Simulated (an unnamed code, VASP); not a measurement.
Two plane-wave programs on Yb3BP3

```
CELL_PARAMETERS angstrom
5.55155 0.00000 0.00000
0.00000 5.55155 0.00000
0.00000 0.00000 5.55155
ATOMIC_POSITIONS crystal
Yb 0.50000 0.50000 0.00000
Yb 0.00000 0.50000 0.50000
Yb 0.50000 0.00000 0.50000
B 0.50000 0.50000 0.50000
P 0.50000 0.00000 0.00000
P 0.00000 0.50000 0.00000
P 0.00000 0.00000 0.50000
```

Alike in both runs: task single point; functional PBE; k mesh 8 × 8 × 8; occupations gaussian, width 0.1 eV; no spin polarisation.

```csv
,VASP,unnamed code
version,VASP 6.6.1,unnamed code
potentials or method,"VASP PAW PBE potentials, release 64 (Yb, B, P)","scalar-relativistic, plane waves, PAW"
plane-wave cutoff (eV),520,420
valence electrons in the cell,90,90
```

|  | VASP | unnamed code | unnamed code less VASP |
| --- | --- | --- | --- |
| gap on the k mesh at the Fermi level (eV) | none | none | - |
| pressure (GPa) | -2.7 | -2.9 | -0.20 |

A gap of «none» marks a metal or a gap that the smearing closes. With one functional, cell and mesh, what is left measures potentials, basis and numerics.

Neither program's run includes spin-orbit coupling.

Cost of the runs:

|  | VASP | unnamed code |
| --- | --- | --- |
| wall time | not given | 25 s |
| run on | 1 core | 1 thread |
| processor | AMD EPYC 9R45 (Zen 5) | Arm Neoverse V2 |
| launch command | `mpirun -np 1 vasp_std > vasp.out` | `dft run input.yaml --threads 1 --pin off --max-ram 2048MiB --backend cpu --events-out ev --progress --plain --runs-dir out` |

Each run was timed once on a shared host, so it is rough. A run may also have computed things that aren't shown. The unnamed code was a development build. These times show the scale of the cost.
